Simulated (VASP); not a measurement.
Write the native input for VASP 6.6.1 that does the following.

| Property | Result |
| --- | --- |
| Task | single point |
| Functional | r2SCAN |
| Potentials or basis | VASP PAW PBE potentials, release 64 (Rb_sv, Br, Ag) |
| Cutoff | 520 eV |
| k mesh | 6 × 6 × 4 |
| Occupations | gaussian, width 0.01 eV |
| Spin | no spin polarisation |
| Dipole correction | no |
| Further INCAR settings | ALGO = Normal; EDIFF = 1e-07; NBANDS = 25 |

RbAgBr2:

```
Rb Br Ag
1.0
     4.60660    0.00000    0.00000
     0.00000    4.60660    0.00000
     0.00000    0.00000    6.48099
Rb Br Ag
1 2 1
Direct
  0.00000 0.00000 0.00000
  0.00000 0.00000 0.50000
  0.50000 0.50000 0.00000
  0.50000 0.50000 0.50000
```

One way to write it, as run:

POSCAR

```
RbAgBr2
1.0
    4.6066035576      0.0000000000      0.0000000000
    0.0000000000      4.6066035576      0.0000000000
    0.0000000000      0.0000000000      6.4809901017
Rb Br Ag
1 2 1
Direct
    0.0000000000      0.0000000000      0.0000000000
    0.0000000000      0.0000000000      0.5000000000
    0.5000000000      0.5000000000      0.0000000000
    0.5000000000      0.5000000000      0.5000000000
```

INCAR.step1

```
ALGO = Normal
EDIFF = 1E-4
ENCUT = 520
GGA = PE
ISMEAR = 0
LASPH = True
LCHARG = False
LREAL = False
LWAVE = True
NBANDS = 25
NELM = 100
PREC = Accurate
SIGMA = 0.01
```

INCAR.step2

```
ALGO = Normal
EDIFF = 1E-7
ENCUT = 520
ISIF = 2
ISMEAR = 0
ISTART = 1
LASPH = True
LCHARG = True
LELF = True
LMIXTAU = True
LREAL = False
LVHAR = True
LWAVE = False
METAGGA = R2SCAN
NBANDS = 25
NELM = 100
PREC = Accurate
SIGMA = 0.01
```

KPOINTS

```
k-points
0
Gamma
  6 6 4
```

Potentials or basis: VASP PAW PBE potentials, release 64 (Rb_sv, Br, Ag).

The run is started by

```sh
$ cat potpaw_PBE.64/Rb_sv/POTCAR potpaw_PBE.64/Br/POTCAR potpaw_PBE.64/Ag/POTCAR > POTCAR
$ cp INCAR.step1 INCAR
$ mpirun -np 1 vasp_std > vasp.out
$ cp INCAR.step2 INCAR
$ mpirun -np 1 vasp_std > vasp.out
```

Results of the run:

The pressure is -1.1 GPa. The band gap on the k mesh is 1.75 eV (least direct gap 2.31 eV).

Caveat: the PAW data sets were made with another functional, which shifts forces and pressure a little.

Run time: 5.4 min on 1 thread of Intel(R) Xeon(R) Processor (Emerald Rapids), on a shared host, peak memory 0.32 GiB.
